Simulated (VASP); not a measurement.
# ZnS (F-43m) in VASP: notebook, part 2 of 2

VASP 6.6.1. The steps go on from the part before.

### Step 4. Relaxation of cell and atoms, r2SCAN

This run uses another cell than the first one, of 19.79 Å³/atom.

POSCAR reads:

```
ZnS
1.0
    0.0000000000      2.7050000000      2.7050000000
    2.7050000000      0.0000000000      2.7050000000
    2.7050000000      2.7050000000      0.0000000000
Zn S
1 1
Direct
    0.0000000000      0.0000000000      0.0000000000
    0.2500000000      0.2500000000      0.2500000000
```

INCAR.step1 reads:

```
SYSTEM = ZnS
PREC = Accurate
ENCUT = 550
ISMEAR = 0
SIGMA = 0.02
LREAL = .FALSE.
LASPH = .TRUE.
NELM = 120
GGA = PE
ALGO = Normal
EDIFF = 1E-5
LWAVE = .TRUE.
LCHARG = .FALSE.
GGA_COMPAT = .FALSE.
IBRION = 2
ISIF = 3
EDIFFG = -0.005
NELMIN = 4
NSW = 100
```

INCAR.step2 reads:

```
SYSTEM = ZnS
PREC = Accurate
ENCUT = 550
EDIFF = 1E-7
ISMEAR = 0
SIGMA = 0.02
LREAL = .FALSE.
LASPH = .TRUE.
NELM = 120
ALGO = Normal
ISIF = 3
LWAVE = .FALSE.
LCHARG = .FALSE.
METAGGA = R2SCAN
LMIXTAU = .TRUE.
IBRION = 2
NSW = 100
EDIFFG = -0.002
ISTART = 1
GGA_COMPAT = .FALSE.
NELMIN = 4
```

KPOINTS reads:

```
regular mesh
0
G
  6 6 6
  0 0 0
```

Potentials or basis: VASP PAW PBE potentials, release 64 (Zn, S).

The run is started by

```sh
> cat potpaw_PBE.64/Zn/POTCAR potpaw_PBE.64/S/POTCAR > POTCAR
> cp INCAR.step1 INCAR
> mpirun -np 1 vasp_std > vasp.out
> cp INCAR.step2 INCAR
> mpirun -np 1 vasp_std > vasp.out
```

OUTCAR:

```text
SYSTEM = ZnS
   PREC = Accurate
   ENCUT = 550
   EDIFF = 1E-7
   ISMEAR = 0
   LREAL = .FALSE.
   LASPH = .TRUE.
   NELM = 120
   ISIF = 3
   METAGGA = R2SCAN
   IBRION = 2
   NSW = 100
   EDIFFG = -0.002
   ISTART = 1
   NELMIN = 4

 ion  position               nearest neighbor table
   1  0.000  0.000  0.000-   2 2.34   2 2.34   2 2.34   2 2.34
   2  0.250  0.250  0.250-   1 2.34   1 2.34   1 2.34   1 2.34

  LATTYP: Found a face centered cubic cell.
 ALAT       =     5.4100000000

  Lattice vectors:

 A1 = (   0.0000000000,   2.7050000000,   2.7050000000)
 A2 = (   2.7050000000,   0.0000000000,   2.7050000000)
 A3 = (   2.7050000000,   2.7050000000,   0.0000000000)

Analysis of symmetry for initial positions (statically):
=====================================================================
 Subroutine PRICEL returns:
 Original cell was already a primitive cell.

 Routine SETGRP: Setting up the symmetry group for a
 face centered cubic supercell.

 Subroutine GETGRP returns: Found 24 space group operations
 (whereof 24 operations were pure point group operations)
 out of a pool of 48 trial point group operations.

The static configuration has the point symmetry T_d .

Analysis of symmetry for dynamics (positions and initial velocities):
=====================================================================
 Subroutine PRICEL returns:
 Original cell was already a primitive cell.

 Routine SETGRP: Setting up the symmetry group for a
 face centered cubic supercell.

 Subroutine GETGRP returns: Found 24 space group operations
 (whereof 24 operations were pure point group operations)
 out of a pool of 48 trial point group operations.

The dynamic configuration has the point symmetry T_d .

 Subroutine INISYM returns: Found 24 space group operations
 (whereof 24 operations are pure point group operations),
 and found     1 'primitive' translations

----------------------------------------------------------------------------------------

                                     Primitive cell

  volume of cell :      39.5851

  direct lattice vectors                    reciprocal lattice vectors
     0.000000000  2.705000000  2.705000000    -0.184842884  0.184842884  0.184842884
     2.705000000  0.000000000  2.705000000     0.184842884 -0.184842884  0.184842884
     2.705000000  2.705000000  0.000000000     0.184842884  0.184842884 -0.184842884

  length of vectors
     3.825447686  3.825447686  3.825447686     0.320157266  0.320157266  0.320157266

  position of ions in fractional coordinates (direct lattice)
     0.000000000  0.000000000  0.000000000
     0.250000000  0.250000000  0.250000000

  ion indices of the primitive-cell ions
   primitive index   ion index
                 1           1
                 2           2

----------------------------------------------------------------------------------------

 KPOINTS: regular mesh

Automatic generation of k-mesh.
 Grid dimensions read from file:
 generate k-points for:    6    6    6

 Generating k-lattice:

  Cartesian coordinates                     Fractional coordinates (reciprocal lattice)
    -0.030807147  0.030807147  0.030807147     0.166666667  0.000000000  0.000000000
     0.030807147 -0.030807147  0.030807147     0.000000000  0.166666667  0.000000000
     0.030807147  0.030807147 -0.030807147     0.000000000  0.000000000  0.166666667

  Length of vectors
     0.053359544  0.053359544  0.053359544

  Shift w.r.t. Gamma in fractional coordinates (k-lattice)
     0.000000000  0.000000000  0.000000000

 Subroutine IBZKPT returns following result:
 ===========================================

 Found     16 irreducible k-points:

 Following reciprocal coordinates:
            Coordinates               Weight
  0.000000  0.000000  0.000000      1.000000
  0.166667  0.000000  0.000000      8.000000
  0.333333  0.000000  0.000000      8.000000
  0.500000  0.000000  0.000000      4.000000
  0.166667  0.166667  0.000000      6.000000
  0.333333  0.166667  0.000000     24.000000
[... 8 lines left out ...]
 -0.333333  0.333333  0.166667     24.000000
 -0.333333  0.500000  0.166667     12.000000
   k-points           NKPTS =     16   k-points in BZ     NKDIM =     16   number of bands    NBANDS=     13
   number of dos      NEDOS =    301   number of ions     NIONS =      2
   total plane-waves  NPLWV =  27000
   dimension x,y,z NGX =    30 NGY =   30 NGZ =   30
   dimension x,y,z NGXF=    60 NGYF=   60 NGZF=   60
   ions per type =               1   1
   NGX,Y,Z   is equivalent  to a cutoff of  13.04, 13.04, 13.04 a.u.
   NGXF,Y,Z  is equivalent  to a cutoff of  26.07, 26.07, 26.07 a.u.
 SYSTEM =  ZnS
   PREC   = accura    normal or accurate (medium, high low for compatibility)
   ISTART =      1    job   : 0-new  1-cont  2-samecut
   ICHARG =      0    charge: 1-file 2-atom 10-const
   ISPIN  =      1    spin polarized calculation?
   LNONCOLLINEAR =      F non collinear calculations
   LSORBIT =      F    spin-orbit coupling
   LASPH  =      T    aspherical Exc in radial PAW
   ENCUT  =  550.0 eV  40.42 Ry    6.36 a.u.   7.32  7.32  7.32*2*pi/ulx,y,z
   NELM   =    120;   NELMIN=  4; NELMDL=  0     # of ELM steps
   EDIFF  = 0.1E-06   stopping-criterion for ELM
   LREAL  =      F    real-space projection
   EDIFFG = -.2E-02   stopping-criterion for IOM
   NSW    =    100    number of steps for IOM
   IBRION =      2    ionic relax: 0-MD 1-quasi-New 2-CG
   NFREE  =      1    steps in history (QN), initial steepest desc. (CG)
   ISIF   =      3    stress and relaxation
   ISYM   =      2    0-nonsym 1-usesym 2-fastsym
   POTIM  = 0.5000    time-step for ionic-motion
   TEBEG  =    0.0;   TEEND  =   0.0 temperature during run
   PSTRESS=    0.0 pullay stress
   NELECT =      18.0000    total number of electrons
   NUPDOWN=      -1.0000    fix difference up-down
   EMIN   =  10.00;   EMAX   =-10.00  energy-range for DOS
   EFERMI =   0.00;   METHOD = LEGACY
   ISMEAR =     0;   SIGMA  =   0.02  broadening in eV -4-tet -1-fermi 0-gaus
   EFERMI_NEDOS =   21; number of points for ismear=-14 and -15
   IALGO  =     38    algorithm
   IMIX   =      4    mixing-type and parameters
     AMIX     =   0.40;   BMIX     =  1.00
     AMIX_MAG =   1.60;   BMIX_MAG =  1.00
  volume/ion in A,a.u.               =      19.79       133.57
  Fermi-wavevector in a.u.,A,eV,Ry     =   1.258892  2.378961 21.562629  1.584809
  Thomas-Fermi vector in A             =   2.392479
   LORBIT       =      0    0 simple, 1 ext, 2 COOP (PROOUT), +10 PAW based schemes
   METAGGA = R2SCAN    functional components
   LHFCALC =     F    Hartree Fock is set to
   AEXX    =    0.0000 exact exchange contribution
   IVDW    =     0    specifies the selected vdW correction
   LEPSILON=     F    determine dielectric tensor
   LRPA    =     F    only Hartree local field effects (RPA)
 conjugate gradient relaxation of ions
 non-spin polarized calculation
 Gauss-broadening in eV      SIGMA  =   0.02
  energy-cutoff  :      550.00
  volume of cell :       39.59
 maximum number of plane-waves:      1211
 NGX is ok and might be reduce to    30

--------------------------------------- Ionic step        1  -------------------------------------------

 number of electron      18.0000016 magnetization

 Free energy of the ion-electron system (eV)
  ---------------------------------------------------
  ext. energy  EPLUGINS =         0.00000000
  ---------------------------------------------------
  free energy    TOTEN  =       -18.86276089 eV

  energy without entropy =      -18.86276089  energy(sigma->0) =      -18.86276089

------------------------ aborting loop because EDIFF is reached ----------------------------------------

  FORCE on cell =-STRESS in cart. coord.  units (eV):
  Direction    XX          YY          ZZ          XY          YZ          ZX
  --------------------------------------------------------------------------------------
  -------------------------------------------------------------------------------------
  Total       -0.2098764     -0.2098764     -0.2098764      0.0000000      0.0000000     -0.0000000
  in kB       -8.4945908     -8.4945908     -8.4945908      0.0000000      0.0000000     -0.0000000
  external PRESSURE =      -8.4945908 kB  Pullay stress =       0.0000000 kB
[... 93 lines left out ...]
  energy  without entropy=      -18.8641715528  energy(sigma->0) =      -18.86417155

--------------------------------------- Ionic step        4  -------------------------------------------

 number of electron      18.0000017 magnetization

 Free energy of the ion-electron system (eV)
  ---------------------------------------------------
  ext. energy  EPLUGINS =         0.00000000
  ---------------------------------------------------
  free energy    TOTEN  =       -18.86416106 eV

  energy without entropy =      -18.86416106  energy(sigma->0) =      -18.86416106

 E-fermi :   1.9918     XC(G=0): -10.3231

 val. band max:        1.9062062594   @ k =   0.0000   0.0000   0.0000
 cond. band min:       4.6170204729   @ k =   0.0000   0.0000   0.0000
 fundamental gap:      2.7108142135
 Fermi energy:         1.9918150919

 k-point     1 :       0.0000    0.0000    0.0000
  band No.  band energies     occupation
      1     -11.8253      2.00000
      2      -4.6259      2.00000
      3      -4.6259      2.00000
      4      -4.6259      2.00000
      5      -4.0704      2.00000
      6      -4.0704      2.00000
      7       1.9062      2.00000
      8       1.9062      2.00000
      9       1.9062      2.00000
     10       4.6170      0.00000
     11       8.8018      0.00000
     12       8.8018      0.00000
     13       8.8018      0.00000
[... 267 lines left out ...]
  FREE ENERGIE OF THE ION-ELECTRON SYSTEM (eV)
  ---------------------------------------------------
  free  energy   TOTEN  =       -18.8641610576 eV

  energy  without entropy=      -18.8641610576  energy(sigma->0) =      -18.86416106

 reached required accuracy - stopping structural energy minimisation
```

Wall time 6.4 min (1 thread of Intel Xeon 8259CL, shared host); peak memory 0.15 GiB.

What came out:

```yaml
Free_energy: -18.8642 eV
Relaxed_volume: 19.57 Å³/atom
Relaxed_cell: a = 3.811 Å, b = 3.811 Å, c = 3.811 Å, α = 60.00°, β = 60.00°, γ = 60.00°
Space_group_after_relaxing_to_0.1_Å: F-43m (No. 216)
Energy_gained_by_relaxing: 0.7 meV/atom
Ionic_steps: 4
Pressure_after_relaxing: 0.0 GPa
Band_gap_on_the_k_mesh: 2.71 eV
```

The path:
```tsv
step	energy change (eV)	largest force (eV/Å)	pressure (GPa)	volume (Å³)
1	0.0000	0.0000	-0.85	39.59
2	-0.0013	0.0000	0.32	38.99
3	-0.0014	0.0000	0.08	39.11
4	-0.0014	0.0000	0.00	39.15
```

Final structure:
```cif
data_structure
_symmetry_space_group_name_H-M 'P 1'
_symmetry_Int_Tables_number 1
_cell_length_a 3.8112
_cell_length_b 3.8112
_cell_length_c 3.8112
_cell_angle_alpha 60.000
_cell_angle_beta 60.000
_cell_angle_gamma 60.000
_cell_volume 39.15
loop_
_atom_site_label
_atom_site_type_symbol
_atom_site_fract_x
_atom_site_fract_y
_atom_site_fract_z
_atom_site_occupancy
Zn1 Zn 0.00000 0.00000 0.00000 1
S1 S 0.25000 0.25000 0.25000 1
```

Caveat: the PAW data sets were made with another functional, which shifts forces and pressure a little.

### Step 5. The runs side by side

| task | cell | smearing | gap on the mesh (eV) | pressure (GPa) |
| --- | --- | --- | --- | --- |
| single point | a = 3.812 Å, angles 60.0°, 2 atoms | gaussian 0.02 eV | 2.71 | -0.1 |
| single point | a = 3.812 Å, angles 60.0°, 2 atoms | gaussian 0.01 eV | 2.71 | -0.1 |
| relaxation of cell and atoms | relaxed from a = 3.825 Å, angles 60.0°, 2 atoms | gaussian 0.02 eV | 2.71 | 0.0 |

Alike in all rows: level r2SCAN; potentials or basis VASP PAW PBE potentials, release 64 (Zn, S); no spin polarisation; k mesh 6 × 6 × 6; cutoff (eV) 550.

Caveats: the PAW data sets were made with another functional, which shifts forces and pressure a little.

Absolute energies hang on the potentials; compare differences alone.
